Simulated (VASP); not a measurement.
# NbH2 (Fm-3m) in VASP: a series of runs

NbH2 is run at these levels: PBEsol; tasks: single point, relaxation of cell and atoms.

Program: VASP 6.6.1. These are calculated values, not measurements. Logs are shortened: lines on timing, memory, paths and dates and some standing lists are left out, and cuts for length are marked.

### 1 The cell of the first run

Symmetry: Fm-3m, No. 225, cubic system. Conventional cell: a = 4.518 Å, b = 4.518 Å, c = 4.518 Å, α = 90.00°, β = 90.00°, γ = 90.00°. Within 2.6 Å of Nb (site symmetry m-3m) lie 8 H at 1.96 Å. Within 2.6 Å of H (site symmetry -43m) lie 4 Nb at 1.96 Å and 6 H at 2.26 Å.

### 2 Single point, PBEsol

File INCAR:

```
PREC = Accurate
ENCUT = 520
EDIFF = 1E-7
ISMEAR = -1
SIGMA = 0.05
LREAL = False
LASPH = True
NELM = 80
ALGO = Normal
ISIF = 2
LWAVE = False
LCHARG = False
GGA = PS
NBANDS = 14
```

File KPOINTS:

```
Automatic mesh
0
Gamma
  16 16 16
```

File POSCAR:

```
NbH2
1.0
    0.0000000000      2.2590399897      2.2590399897
    2.2590399897      0.0000000000      2.2590399897
    2.2590399897      2.2590399897      0.0000000000
Nb H
1 2
Direct
    0.0000000000      0.0000000000      0.0000000000
    0.2500000000      0.2500000000      0.2500000000
    0.7500000000      0.7500000000      0.7500000000
```

Potentials or basis: VASP PAW PBE potentials, release 64 (Nb_sv, H).

Started as:

```
> cat potpaw_PBE.64/Nb_sv/POTCAR potpaw_PBE.64/H/POTCAR > POTCAR
> mpirun -np 1 vasp_std > vasp.out
```

OUTCAR:

```text
PREC = Accurate
   ENCUT = 520
   EDIFF = 1E-7
   ISMEAR = -1
   LREAL = False
   LASPH = True
   NELM = 80
   ISIF = 2
   GGA = PS

 ion  position               nearest neighbor table
   1  0.000  0.000  0.000-   2 1.96   3 1.96   3 1.96   3 1.96   3 1.96   2 1.96   2 1.96   2 1.96

   2  0.250  0.250  0.250-   1 1.96   1 1.96   1 1.96   1 1.96
   3  0.750  0.750  0.750-   1 1.96   1 1.96   1 1.96   1 1.96

  LATTYP: Found a face centered cubic cell.
 ALAT       =     4.5180799794

  Lattice vectors:

 A1 = (   0.0000000000,   2.2590399897,   2.2590399897)
 A2 = (   2.2590399897,   0.0000000000,   2.2590399897)
 A3 = (   2.2590399897,   2.2590399897,   0.0000000000)

Analysis of symmetry for initial positions (statically):
=====================================================================
 Subroutine PRICEL returns:
 Original cell was already a primitive cell.

 Routine SETGRP: Setting up the symmetry group for a
 face centered cubic supercell.

 Subroutine GETGRP returns: Found 48 space group operations
 (whereof 48 operations were pure point group operations)
 out of a pool of 48 trial point group operations.

The static configuration has the point symmetry O_h .

Analysis of symmetry for dynamics (positions and initial velocities):
=====================================================================
 Subroutine PRICEL returns:
 Original cell was already a primitive cell.

 Routine SETGRP: Setting up the symmetry group for a
 face centered cubic supercell.

 Subroutine GETGRP returns: Found 48 space group operations
 (whereof 48 operations were pure point group operations)
 out of a pool of 48 trial point group operations.

The dynamic configuration has the point symmetry O_h .

 Subroutine INISYM returns: Found 48 space group operations
 (whereof 48 operations are pure point group operations),
 and found     1 'primitive' translations

----------------------------------------------------------------------------------------

                                     Primitive cell

  volume of cell :      23.0569

  direct lattice vectors                    reciprocal lattice vectors
     0.000000000  2.259039990  2.259039990    -0.221332957  0.221332957  0.221332957
     2.259039990  0.000000000  2.259039990     0.221332957 -0.221332957  0.221332957
     2.259039990  2.259039990  0.000000000     0.221332957  0.221332957 -0.221332957

  length of vectors
     3.194764991  3.194764991  3.194764991     0.383359926  0.383359926  0.383359926

  position of ions in fractional coordinates (direct lattice)
     0.000000000  0.000000000  0.000000000
     0.250000000  0.250000000  0.250000000
     0.750000000  0.750000000  0.750000000

  ion indices of the primitive-cell ions
   primitive index   ion index
                 1           1
                 2           2
                 3           3

----------------------------------------------------------------------------------------

 KPOINTS: Automatic mesh

Automatic generation of k-mesh.
 Grid dimensions read from file:
 generate k-points for:   16   16   16

 Generating k-lattice:

  Cartesian coordinates                     Fractional coordinates (reciprocal lattice)
    -0.013833310  0.013833310  0.013833310     0.062500000  0.000000000  0.000000000
     0.013833310 -0.013833310  0.013833310     0.000000000  0.062500000  0.000000000
     0.013833310  0.013833310 -0.013833310     0.000000000  0.000000000  0.062500000

  Length of vectors
     0.023959995  0.023959995  0.023959995

  Shift w.r.t. Gamma in fractional coordinates (k-lattice)
     0.000000000  0.000000000  0.000000000

 Subroutine IBZKPT returns following result:
 ===========================================

 Found    145 irreducible k-points:

 Following reciprocal coordinates:
            Coordinates               Weight
  0.000000  0.000000  0.000000      1.000000
  0.062500  0.000000  0.000000      8.000000
  0.125000  0.000000  0.000000      8.000000
  0.187500  0.000000  0.000000      8.000000
  0.250000  0.000000  0.000000      8.000000
  0.312500  0.000000  0.000000      8.000000
[... 16 lines left out ...]
 -0.125000  0.062500  0.000000     24.000000
 -0.062500  0.062500  0.000000     12.000000
 [... further k-points ...]
   k-points           NKPTS =    145   k-points in BZ     NKDIM =    145   number of bands    NBANDS=     14
   number of dos      NEDOS =    301   number of ions     NIONS =      3
   total plane-waves  NPLWV =  13824
   dimension x,y,z NGX =    24 NGY =   24 NGZ =   24
   dimension x,y,z NGXF=    48 NGYF=   48 NGZF=   48
   ions per type =               1   2
   NGX,Y,Z   is equivalent  to a cutoff of  12.49, 12.49, 12.49 a.u.
   NGXF,Y,Z  is equivalent  to a cutoff of  24.98, 24.98, 24.98 a.u.
 SYSTEM =  unknown system
   PREC   = accura    normal or accurate (medium, high low for compatibility)
   ISTART =      0    job   : 0-new  1-cont  2-samecut
   ICHARG =      2    charge: 1-file 2-atom 10-const
   ISPIN  =      1    spin polarized calculation?
   LNONCOLLINEAR =      F non collinear calculations
   LSORBIT =      F    spin-orbit coupling
   LASPH  =      T    aspherical Exc in radial PAW
   ENCUT  =  520.0 eV  38.22 Ry    6.18 a.u.   5.94  5.94  5.94*2*pi/ulx,y,z
   NELM   =     80;   NELMIN=  2; NELMDL= -5     # of ELM steps
   EDIFF  = 0.1E-06   stopping-criterion for ELM
   LREAL  =      F    real-space projection
   EDIFFG = 0.1E-05   stopping-criterion for IOM
   NSW    =      0    number of steps for IOM
   IBRION =     -1    ionic relax: 0-MD 1-quasi-New 2-CG
   NFREE  =      0    steps in history (QN), initial steepest desc. (CG)
   ISIF   =      2    stress and relaxation
   ISYM   =      2    0-nonsym 1-usesym 2-fastsym
   POTIM  = 0.5000    time-step for ionic-motion
   TEBEG  =    0.0;   TEEND  =   0.0 temperature during run
   PSTRESS=    0.0 pullay stress
   NELECT =      15.0000    total number of electrons
   NUPDOWN=      -1.0000    fix difference up-down
   EMIN   =  10.00;   EMAX   =-10.00  energy-range for DOS
   EFERMI =   0.00;   METHOD = LEGACY
   ISMEAR =    -1;   SIGMA  =   0.05  broadening in eV -4-tet -1-fermi 0-gaus
   EFERMI_NEDOS =   21; number of points for ismear=-14 and -15
   IALGO  =     38    algorithm
   IMIX   =      4    mixing-type and parameters
     AMIX     =   0.40;   BMIX     =  1.00
     AMIX_MAG =   1.60;   BMIX_MAG =  1.00
  volume/ion in A,a.u.               =       7.69        51.87
  Fermi-wavevector in a.u.,A,eV,Ry     =   1.418528  2.680630 27.377949  2.012222
  Thomas-Fermi vector in A             =   2.539644
   LORBIT       =      0    0 simple, 1 ext, 2 COOP (PROOUT), +10 PAW based schemes
   GGA     = PS    functional components
   LHFCALC =     F    Hartree Fock is set to
   AEXX    =    0.0000 exact exchange contribution
   IVDW    =     0    specifies the selected vdW correction
   LEPSILON=     F    determine dielectric tensor
   LRPA    =     F    only Hartree local field effects (RPA)
 non-spin polarized calculation
  energy-cutoff  :      520.00
  volume of cell :       23.06
 maximum number of plane-waves:       636
   NGX = 11   NGY = 11   NGZ = 11

 number of electron      14.9999998 magnetization

 Free energy of the ion-electron system (eV)
  ---------------------------------------------------
  ext. energy  EPLUGINS =         0.00000000
  ---------------------------------------------------
  free energy    TOTEN  =       -18.50567165 eV

  energy without entropy =      -18.49819965  energy(sigma->0) =      -18.50193565

 E-fermi :  10.2280     XC(G=0): -12.3091

 val. band max:       10.2153769102   @ k =  -0.2500   0.2500   0.0625
 cond. band min:      10.2398769932   @ k =   0.5000   0.2500   0.0625
 fundamental gap:      0.0245000830
 Fermi energy:        10.2280436545

 k-point     1 :       0.0000    0.0000    0.0000
  band No.  band energies     occupation
      1     -45.0615      2.00000
      2     -20.8329      2.00000
      3     -20.8329      2.00000
      4     -20.8329      2.00000
      5      -0.6278      2.00000
      6       8.8043      2.00000
      7       8.8043      2.00000
      8       8.8043      2.00000
      9       9.1072      2.00000
     10      11.5382      0.00000
     11      11.5382      0.00000
     12      22.6923      0.00000
     13      23.6603      0.00000
     14      23.6603      0.00000

 k-point     2 :       0.0625    0.0000    0.0000
  band No.  band energies     occupation
      1     -45.0578      2.00000
      2     -20.8637      2.00000
      3     -20.8366      2.00000
      4     -20.8366      2.00000
      5      -0.5163      2.00000
      6       7.6852      2.00000
      7       8.8615      2.00000
      8       8.8615      2.00000
      9      10.3633      0.12541
     10      11.4882      0.00000
     11      11.4882      0.00000
     12      21.5970      0.00000
     13      23.8824      0.00000
     14      23.8824      0.00000

 k-point     3 :       0.1250    0.0000    0.0000
  band No.  band energies     occupation
      1     -45.0472      2.00000
      2     -20.9507      2.00000
      3     -20.8471      2.00000
      4     -20.8471      2.00000
      5      -0.1966      2.00000
      6       6.6022      2.00000
      7       9.0111      2.00000
      8       9.0111      2.00000
      9      11.3791      0.00000
     10      11.3791      0.00000
     11      11.8406      0.00000
     12      20.3343      0.00000
     13      24.5192      0.00000
     14      24.5192      0.00000

 k-point     4 :       0.1875    0.0000    0.0000
  band No.  band energies     occupation
      1     -45.0315      2.00000
      2     -21.0786      2.00000
      3     -20.8627      2.00000
      4     -20.8627      2.00000
      5       0.2830      2.00000
      6       5.7283      2.00000
      7       9.1784      2.00000
      8       9.1784      2.00000
      9      11.3267      0.00000
     10      11.3267      0.00000
     11      13.3009      0.00000
     12      19.3323      0.00000
     13      25.0291      0.00000
     14      25.4942      0.00000

 k-point     5 :       0.2500    0.0000    0.0000
  band No.  band energies     occupation
      1     -45.0127      2.00000
      2     -21.2263      2.00000
      3     -20.8810      2.00000
      4     -20.8810      2.00000
      5       0.8306      2.00000
      6       5.1188      2.00000
      7       9.2529      2.00000
      8       9.2529      2.00000
      9      11.4751      0.00000
     10      11.4751      0.00000
     11      14.5257      0.00000
[... 276 lines left out ...]
 k-point    22 :      -0.1875    0.0625    0.0000
  band No.  band energies     occupation
      1     -45.0228      2.00000
      2     -21.1334      2.00000
      3     -20.8958      2.00000
      4     -20.8614      2.00000
      5       0.5558      2.00000
      6       5.3615      2.00000
      7       9.2144      2.00000
      8       9.3082      2.00000
      9      10.9898      0.00000
     10      11.6560      0.00000
     11      13.9865      0.00000
     12      19.1321      0.00000
     13      24.0502      0.00000
     14      25.2245      0.00000

 k-point    23 :      -0.1250    0.0625    0.0000
  band No.  band energies     occupation
      1     -45.0395      2.00000
      2     -21.0027      2.00000
      3     -20.8738      2.00000
      4     -20.8467      2.00000
      5       0.0427      2.00000
      6       6.0939      2.00000
      7       9.1207      2.00000
      8       9.1262      2.00000
      9      11.0829      0.00000
     10      11.5439      0.00000
     11      12.6272      0.00000
     12      19.9131      0.00000
     13      24.2727      0.00000
     14      25.2852      0.00000

 k-point    24 :      -0.0625    0.0625    0.0000
  band No.  band energies     occupation
      1     -45.0518      2.00000
      2     -20.9074      2.00000
      3     -20.8529      2.00000
      4     -20.8380      2.00000
      5      -0.3346      2.00000
      6       6.9652      2.00000
      7       8.9463      2.00000
      8       8.9705      2.00000
      9      11.2945      0.00000
     10      11.2958      0.00000
     11      11.5327      0.00000
     12      20.8500      0.00000
     13      23.8806      0.00000
     14      24.4063      0.00000

 [... further k-points ...]
[... 5 lines left out ...]
  --------------------------------------------------------------------------------------
  -------------------------------------------------------------------------------------
  Total       -0.0650937     -0.0650937     -0.0650937      0.0000000     -0.0000000      0.0000000
  in kB       -4.5232184     -4.5232184     -4.5232184      0.0000000     -0.0000000      0.0000000
  external PRESSURE =      -4.5232184 kB  Pullay stress =       0.0000000 kB

 VOLUME and BASIS-vectors are now :
 -----------------------------------------------------------------------------
  energy-cutoff  :      520.00
  volume of cell :       23.06
      direct lattice vectors                 reciprocal lattice vectors
     0.000000000  2.259039990  2.259039990    -0.221332957  0.221332957  0.221332957
     2.259039990  0.000000000  2.259039990     0.221332957 -0.221332957  0.221332957
     2.259039990  2.259039990  0.000000000     0.221332957  0.221332957 -0.221332957

 POSITION                                       TOTAL-FORCE (eV/Angst)
 -----------------------------------------------------------------------------------
      0.00000      0.00000      0.00000         0.000000      0.000000     -0.000000
      1.12952      1.12952      1.12952         0.000000      0.000000      0.000000
      3.38856      3.38856      3.38856        -0.000000     -0.000000     -0.000000
 -----------------------------------------------------------------------------------
    total drift:                               -0.000000      0.000000      0.000000

  FREE ENERGIE OF THE ION-ELECTRON SYSTEM (eV)
  ---------------------------------------------------
  free  energy   TOTEN  =       -18.5056716489 eV

  energy  without entropy=      -18.4981996463  energy(sigma->0) =      -18.50193565
```

It took 34 s on 1 thread of Oxide Virtual Turin-like, shared host; peak memory 0.14 GiB.

What came out:

| Quantity | Value |
| --- | --- |
| Free energy | -18.5057 eV |
| Pressure | -0.5 GPa |
| Band gap on the k mesh | zero (an odd number of electrons rules out a gap without spin polarisation) |

Caveat: the PAW data sets were made with another functional, which shifts forces and pressure a little; an odd number of electrons without spin polarisation forces a metal; a magnetic or distorted state may lie lower.

### 3 Relaxation of cell and atoms, PBEsol, target pressure 1 GPa, at which the enthalpy is minimised

File INCAR:

```
SYSTEM = NbH2
ALGO = Normal
EDIFF = 1E-6
EDIFFG = -0.002
ENCUT = 600
GGA = PS
IBRION = 2
ISIF = 3
ISMEAR = -1
LASPH = .True.
LCHARG = .False.
LREAL = .False.
LWAVE = .False.
NELM = 100
NSW = 100
PREC = Accurate
PSTRESS = 10.0
SIGMA = 0.05
```

File KPOINTS:

```
k-points
0
Gamma
  16 16 16
  0 0 0
```

POSCAR is that of step 2.

Potentials or basis: VASP PAW PBE potentials, release 64 (Nb_sv, H).

Started as:

```
> cat potpaw_PBE.64/Nb_sv/POTCAR potpaw_PBE.64/H/POTCAR > POTCAR
> mpirun -np 1 vasp_std > vasp.out
```

It took 2.5 min on 1 thread of Oxide Virtual Turin-like, shared host; peak memory 0.17 GiB.

It converged, with:

```yaml
Free_energy: -18.5065 eV
Relaxed_volume: 7.63 Å³/atom
Relaxed_cell: a = 3.187 Å, b = 3.187 Å, c = 3.187 Å, α = 60.00°, β = 60.00°, γ = 60.00°
Space_group_after_relaxing_to_0.1_Å: Fm-3m (No. 225)
Energy_change_on_relaxing_the_run_minimises_the_enthalpy: +0.1 meV/atom
Ionic_steps: 3
Pressure_after_relaxing: 1.0 GPa
Band_gap_on_the_k_mesh: zero (an odd number of electrons rules out a gap without spin polarisation)
```

The path:
| step | energy change (eV) | largest force (eV/Å) | pressure (GPa) | volume (Å³) |
| --- | --- | --- | --- | --- |
| 1 | 0.0000 | 0.0000 | -0.36 | 23.06 |
| 2 | 0.0008 | 0.0000 | 1.48 | 22.84 |
| 3 | 0.0003 | 0.0000 | 0.99 | 22.90 |

Final structure:
```yaml
crystal:
  lattice:
    - [0.00000, 2.25377, 2.25377]
    - [2.25377, 0.00000, 2.25377]
    - [2.25377, 2.25377, 0.00000]
  atoms:
    - { symbol: Nb, position: [0.00000, 0.00000, 0.00000] }
    - { symbol: H, position: [0.25000, 0.25000, 0.25000] }
    - { symbol: H, position: [0.75000, 0.75000, 0.75000] }
```

Levels at points of the mesh, in eV from the Fermi level:
| k point | band 6 | band 7 | band 8 | band 9 | band 10 | band 11 |
| --- | --- | --- | --- | --- | --- | --- |
| (0.00, 0.00, 0.00) | -1.44 | -1.44 | -1.44 | -1.13 | 1.32 | 1.32 |
| (0.50, 0.00, 0.00) | -4.93 | -1.29 | -1.29 | 2.78 | 2.78 | 5.09 |
| (0.50, 0.50, 0.00) | -4.99 | -4.55 | 2.96 | 3.03 | 3.03 | 7.26 |

Caveat: the cell is relaxed towards a set pressure, so the run minimises the enthalpy, not the energy; the PAW data sets were made with another functional, which shifts forces and pressure a little; an odd number of electrons without spin polarisation forces a metal; a magnetic or distorted state may lie lower.

### 4 Relaxation of cell and atoms, PBEsol, target pressure 2 GPa, at which the enthalpy is minimised

File INCAR:

```
SYSTEM = NbH2
PREC = Accurate
ENCUT = 600
EDIFF = 1E-6
ISMEAR = -1
SIGMA = 0.05
LREAL = .FALSE.
LASPH = .TRUE.
NELM = 100
ALGO = Normal
ISIF = 3
LWAVE = .FALSE.
LCHARG = .FALSE.
GGA = PS
IBRION = 2
NSW = 100
EDIFFG = -0.002
PSTRESS = 20.0
```

File KPOINTS:

```
Automatic mesh
0
G
  16 16 16
  0 0 0
```

POSCAR is that of step 3.

Started as:

```
> cat potpaw_PBE.64/Nb_sv/POTCAR potpaw_PBE.64/H/POTCAR > POTCAR
> mpirun -np 1 vasp_std > vasp.out
```

Run time: 2 min. Hardware: 1 thread of Oxide Virtual Turin-like, shared host; peak memory 0.17 GiB.

The run converged. Its results:

```
Free energy                                                : -18.5054 eV
Relaxed volume                                             : 7.59 Å³/atom
Relaxed cell                                               : a = 3.182 Å, b = 3.182 Å, c = 3.182 Å, α = 60.00°, β = 60.00°, γ = 60.00°
Space group after relaxing (to 0.1 Å)                      : Fm-3m (No. 225)
Energy change on relaxing (the run minimises the enthalpy) : +0.5 meV/atom
Ionic steps                                                : 3
Pressure after relaxing                                    : 2.0 GPa
Band gap on the k mesh                                     : zero (an odd number of electrons rules out a gap without spin polarisation)
```

Step by step:
| step | energy change (eV) | largest force (eV/Å) | pressure (GPa) | volume (Å³) |
| --- | --- | --- | --- | --- |
| 1 | 0.0000 | 0.0000 | -0.36 | 23.06 |
| 2 | 0.0029 | 0.0000 | 2.89 | 22.68 |
| 3 | 0.0014 | 0.0000 | 2.01 | 22.78 |

Final structure:
```xyz
3
Lattice="0.0000 2.2500 2.2500 2.2500 0.0000 2.2500 2.2500 2.2500 0.0000" Properties=species:S:1:pos:R:3 pbc="T T T"
Nb    0.0000    0.0000    0.0000
H     1.1250    1.1250    1.1250
H     3.3750    3.3750    3.3750
```

Levels at points of the mesh, in eV from the Fermi level:
```csv
k point,band 6,band 7,band 8,band 9,band 10,band 11
"(0.00, 0.00, 0.00)",-1.44,-1.44,-1.44,-1.14,1.33,1.33
"(0.50, 0.00, 0.00)",-4.93,-1.29,-1.29,2.80,2.80,5.09
"(0.50, 0.50, 0.00)",-4.98,-4.58,2.98,3.05,3.05,7.29
```

Caveat: the cell is relaxed towards a set pressure, so the run minimises the enthalpy, not the energy; the PAW data sets were made with another functional, which shifts forces and pressure a little; an odd number of electrons without spin polarisation forces a metal; a magnetic or distorted state may lie lower.

### 5 Overview

```tsv
task	cell	cutoff (eV)	gap on the mesh (eV)	pressure (GPa)
single point	a = 3.195 Å, angles 60.0°, 3 atoms	520	none	-0.5
relaxation of cell and atoms	relaxed to 1 GPa from a = 3.195 Å, angles 60.0°, 3 atoms	600	none	1.0
relaxation of cell and atoms	relaxed to 2 GPa from a = 3.195 Å, angles 60.0°, 3 atoms	600	none	2.0
```

Alike in all rows: level PBEsol; potentials or basis VASP PAW PBE potentials, release 64 (Nb_sv, H); no spin polarisation; k mesh 16 × 16 × 16; smearing fermi-dirac 0.05 eV.

Caveats: the PAW data sets were made with another functional, which shifts forces and pressure a little; an odd number of electrons without spin polarisation forces a metal; a magnetic or distorted state may lie lower; the cell is relaxed towards a set pressure, so the run minimises the enthalpy, not the energy (at least some runs).

Total energies depend on the potentials used, so only differences within one code and one set of settings carry meaning.

The gap in the log of VASP goes by the Fermi energy; the results here count the filled bands.